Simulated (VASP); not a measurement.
Runs of VASP 6.6.1 on K. The structure is that of space group Pm-3m (No. 221), or close to it. The cells are those of the table. This isn't the form of K at room conditions, which is bcc.

| task | cell | k mesh | gap on the mesh (eV) | pressure (GPa) |
| --- | --- | --- | --- | --- |
| single point | a = 4.119 Å, 1 atom | 8 × 8 × 8 | none | 0.4 |
| single point | a = 4.299 Å, 1 atom | 8 × 8 × 8 | none | 0.0 |
| relaxation of cell and atoms | relaxed from a = 4.255 Å, 1 atom | 8 × 8 × 8 | none | 0.0 |
| single point | a = 4.181 Å, 1 atom | 8 × 8 × 8 | none | 0.3 |
| single point | a = 4.355 Å, 1 atom | 8 × 8 × 8 | none | (a) |
| single point | a = 4.299 Å, 1 atom | 12 × 12 × 12 | none | 0.0 |
| single point | a = 4.464 Å, 1 atom | 8 × 8 × 8 | none | -0.3 |

Alike in all rows: level r2SCAN; potentials or basis VASP PAW PBE potentials, release 64 (K_sv); no spin polarisation; cutoff (eV) 550; smearing fermi-dirac 0.1 eV.

Problem. Estimate the missing entries.

Solution. (a) -0.1.

Caveats: the PAW data sets were made with another functional, which shifts forces and pressure a little.

A gap of «none» marks levels without a gap at the run's occupations.

Wall time of the runs: r2SCAN single point (6 runs), 49 s to 5.1 min each; r2SCAN cell relaxation, 8.1 min. They ran on one MPI rank of various AMD EPYC and Intel Xeon processors. Launch command: `mpirun -np 1 vasp_std > vasp.out`. Each time covers all that its run computed. The hosts were shared, so the times are rough.
